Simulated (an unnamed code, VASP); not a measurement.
# ZrF in VASP and in the unnamed code

INCAR

```
SYSTEM = ZrF
PREC = Accurate
ENCUT = 600
EDIFF = 1E-6
ISMEAR = 0
SIGMA = 0.1
LREAL = .FALSE.
LASPH = .TRUE.
NELM = 60
ALGO = Normal
ISIF = 3
LWAVE = .FALSE.
LCHARG = .FALSE.
GGA = PE
IBRION = 2
NSW = 90
EDIFFG = -0.04
```

File KPOINTS:

```
regular mesh
0
G
  6 6 6
  0 0 0
```

Contents of POSCAR:

```
ZrF
1.0
    3.2931397900      0.0000000000      0.0000000000
    0.0000000000      3.2931397900      0.0000000000
    0.0000000000      0.0000000000      3.2931397900
Zr F
1 1
Direct
    0.0000000000      0.0000000000      0.0000000000
    0.5000000000      0.5000000000      0.5000000000
```

Input for the unnamed code:

```yaml
crystal:
  lattice:
    - [3.29313979, 0.0, 0.0]
    - [0.0, 3.29313979, 0.0]
    - [0.0, 0.0, 3.29313979]
  atoms:
    - { symbol: Zr, position: [0.0, 0.0, 0.0] }
    - { symbol: F, position: [0.5, 0.5, 0.5] }
basis:
  ecutwfc: 420
kpoints:
  mp_grid: { grid: [6, 6, 6] }
hamiltonian:
  xc: pbe
scf:
  occupations: { method: gaussian, width: 0.1 }
  lower_state_search: "off"
output:
  forces: true
  stress: true
  eigenvalues: true
relax:
  adjacent_minimum: "off"
  f_tol: 0.04
  max_steps: 70
  cell: { stress_tol: 0.4 }
```

Change from the starting cell: species swapped into the YbZn type (Pm-3m, No. 221).

Alike in both runs: task relaxation of cell and atoms; functional PBE; k mesh 6 × 6 × 6; occupations gaussian, width 0.1 eV; no spin polarisation.

|  | VASP | unnamed code |
| --- | --- | --- |
| version | VASP 6.6.1 | unnamed code |
| potentials or method | VASP PAW PBE potentials, release 64 (Zr_sv, F), cutoff 600 eV | scalar-relativistic, plane waves, PAW |
| valence electrons in the cell | 19 | 19 |

```csv
,VASP,unnamed code,unnamed code less VASP
"gap on the k mesh at the Fermi level, each at its own relaxed structure (eV)",none,none,-
relaxed volume (Å³/atom),15.05,15.12,+0.071
relaxed length of the cell vector where the two differ most in proportion (Å),3.110,3.115,+0.0049
```

A gap of «none» marks a metal or a gap that the smearing closes.

Noted on VASP's run: the volume moved by over 15 %.

Time and hardware:

- unnamed code: 9.4 s of wall time on 1 thread of an Intel Xeon Platinum 8259CL (Skylake/Cascade Lake), started by `dft run input.yaml --threads 1 --pin off --max-ram 2560MiB --backend cpu --events-out ev --progress --plain --runs-dir out`.

Each time is that of a single run on a shared host, so it is rough. The unnamed code's time covers its whole relaxation, of 7 steps. The unnamed code was a development build.
